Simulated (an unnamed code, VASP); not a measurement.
**Two plane-wave programs on ZnS**

The input INCAR:

```
PREC = Accurate
ENCUT = 520
EDIFF = 1E-7
ISMEAR = -1
SIGMA = 0.02
LREAL = F
LASPH = T
NELM = 60
ALGO = Normal
ISIF = 2
LWAVE = F
LCHARG = F
GGA = PE
NBANDS = 36
```

The input KPOINTS:

```
Automatic mesh
0
Gamma
  8 8 8
```

POSCAR

```
ZnS
1.0
    1.8872848864      1.0896244372      9.2753428367
   -1.8872848864      1.0896244372      9.2753428367
    0.0000000000     -2.1792488744      9.2753428367
Zn S
3 3
Direct
    0.9999875143      0.9999875143      0.9999875143
    0.2222958693      0.2222958693      0.2222958693
    0.4445845403      0.4445845403      0.4445845403
    0.0832499918      0.0832499918      0.0832499918
    0.5278179664      0.5278179664      0.5278179664
    0.3053901181      0.3053901181      0.3053901181
```

Input for the unnamed code:

```yaml
crystal:
  lattice:
    - [1.8872848864, 1.0896244372, 9.2753428367]
    - [-1.8872848864, 1.0896244372, 9.2753428367]
    - [0.0, -2.1792488744, 9.2753428367]
  atoms:
    - { symbol: Zn, position: [0.9999875143, 0.9999875143, 0.9999875143] }
    - { symbol: Zn, position: [0.2222958693, 0.2222958693, 0.2222958693] }
    - { symbol: Zn, position: [0.4445845403, 0.4445845403, 0.4445845403] }
    - { symbol: S, position: [0.0832499918, 0.0832499918, 0.0832499918] }
    - { symbol: S, position: [0.5278179664, 0.5278179664, 0.5278179664] }
    - { symbol: S, position: [0.3053901181, 0.3053901181, 0.3053901181] }
kpoints:
  mp_grid: { grid: [8, 8, 8] }
  band_path:
    path:
      - [0.0, 0.0, 0.0]
      - [-0.5, -0.5, -0.5]
      - [-0.5, -0.1758669768, -0.8241330232]
      - [-0.1758669768, 0.1758669768, -0.5]
      - [0.0, 0.0, -0.5]
      - [0.0, 0.3379334884, -0.3379334884]
      - [-0.3379334884, 0.0, -0.6620665116]
      - [-0.5, 0.0, -0.5]
    npoints: 1
hamiltonian:
  xc: pbe
scf:
  occupations: { method: fermi_dirac, width: 0.02 }
  n_extra_bands: 5
output:
  forces: true
  stress: true
  eigenvalues: true
```

Change from the starting cell: hydrostatic strain -0.9%.

Alike in both runs: task single point; functional PBE; k mesh 8 × 8 × 8; occupations fermi-dirac, width 0.02 eV; no spin polarisation.

|  | VASP | unnamed code |
| --- | --- | --- |
| version | VASP 6.6.1 | unnamed code |
| potentials or method | VASP PAW PBE potentials, release 64 (Zn, S) | plane waves, PAW |
| plane-wave cutoff (eV) | 520 | 420 |
| valence electrons in the cell | 54 | 54 |

The unnamed code gave:

| Item | Value |
| --- | --- |
| gap on the k mesh at the Fermi level (eV) | 2.30 |
| pressure (GPa) | 4.4 |
| traceless stress, the component that is largest in VASP (GPa) | 0.06 |

Q: Which values does VASP return?

A: gap on the k mesh at the Fermi level (eV): 2.31; pressure (GPa): 4.6; traceless stress, the component that is largest in VASP (GPa): 0.06.

Time and hardware:

- unnamed code: 13 s of wall time on 4 threads of an Arm Neoverse N1, started by `dft run input.yaml --threads 4 --pin off --max-ram 4608MiB --backend cpu --events-out ev --progress --plain --runs-dir out`.

Each time is that of a single run on a shared host, so it is rough. A time includes anything else that the run computed. The unnamed code was a development build.
